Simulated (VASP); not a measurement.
K15LiCl16 (a cell with a defect): single point with PBE

System: K15LiCl16 (a cell with a defect).

```
Li K Cl
1.0
     0.00000    7.67839    7.67839
     7.67839    0.00000    7.67839
     7.67839    7.67839    0.00000
Li K Cl
1 15 16
Cartesian
  0.0000 0.0000 0.0000
  0.0000 3.8392 3.8392
  3.8392 0.0000 3.8392
  3.8392 3.8392 0.0000
  3.8392 3.8392 3.8392
  3.8392 3.8392 7.6784
  3.8392 7.6784 3.8392
  3.7765 7.6784 7.6784
  7.6784 3.8392 3.8392
  7.6784 3.7765 7.6784
  7.6784 7.6784 3.7765
  7.6784 7.6784 7.6784
  7.6784 7.6784 11.5802
  7.6784 11.5802 7.6784
  11.5802 7.6784 7.6784
  11.5176 11.5176 11.5176
  1.8607 1.8607 1.8607
  1.8607 5.8177 5.8177
  5.8177 1.8607 5.8177
  5.8177 5.8177 1.8607
  5.7420 5.7420 5.7420
  5.7420 5.7420 9.6148
  5.7420 9.6148 5.7420
  5.7420 9.6148 9.6148
  9.6148 5.7420 5.7420
  9.6148 5.7420 9.6148
  9.6148 9.6148 5.7420
  9.6148 9.6148 9.6148
  9.5391 9.5391 13.4961
  9.5391 13.4961 9.5391
  13.4961 9.5391 9.5391
  13.4961 13.4961 13.4961
```

```json
{
  "Program": "VASP 6.6.1",
  "Task": "single point",
  "Functional": "PBE",
  "Potentials or basis": "VASP PAW PBE potentials, release 64 (Li_sv, K_sv, Cl)",
  "Cutoff": "520 eV",
  "k mesh": "2 × 2 × 2",
  "Occupations": "fermi-dirac, width 0.01 eV",
  "Spin": "no spin polarisation",
  "Dipole correction": "no",
  "Further INCAR settings": "LREAL = Auto; ALGO = Normal; EDIFF = 1e-06; NBANDS = 147"
}
```

The largest force is 0.011 eV/Å and the band gap on the k mesh is 4.59 eV.

Forces in eV/Å, atoms in the order of the input:
```
Li   0.000  0.000  0.000
K    0.000  0.000  0.000
K    0.000  0.000  0.000
K    0.000  0.000  0.000
K    0.000  0.000  0.000
K    0.000  0.000  0.000
K    0.000  0.000  0.000
K   -0.004  0.000  0.000
K    0.000  0.000  0.000
K    0.000 -0.004  0.000
K    0.000  0.000 -0.004
K    0.000  0.000  0.000
K    0.000  0.000  0.004
K    0.000  0.004  0.000
K    0.004  0.000  0.000
K    0.000  0.000  0.000
Cl   0.002  0.002  0.002
Cl   0.002 -0.002 -0.002
Cl  -0.002  0.002 -0.002
Cl  -0.002 -0.002  0.002
Cl  -0.006 -0.006 -0.006
Cl  -0.006 -0.006  0.006
Cl  -0.006  0.006 -0.006
Cl  -0.006  0.006  0.006
Cl   0.006 -0.006 -0.006
Cl   0.006 -0.006  0.006
Cl   0.006  0.006 -0.006
Cl   0.006  0.006  0.006
Cl   0.002  0.002 -0.002
Cl   0.002 -0.002  0.002
Cl  -0.002  0.002  0.002
Cl  -0.002 -0.002 -0.002
```

Levels at points of the mesh, in eV from the valence-band top:
```
           k point  band 122  band 123  band 124  band 125  band 126  band 127  band 128  band 129
(0.00, 0.00, 0.00)     -0.20     -0.01     -0.01      0.00      4.59      5.79      6.22      6.22
(0.50, 0.00, 0.00)     -0.27     -0.24     -0.24     -0.22      5.38      5.63      6.25      6.64
(0.50, 0.50, 0.00)     -0.12     -0.11     -0.11     -0.09      5.54      5.80      6.20      6.52
```

Wall time 16 min on 1 thread of Intel(R) Xeon(R) Platinum 8488C (Sapphire Rapids), with other jobs on the host, peak memory 1.2 GiB.
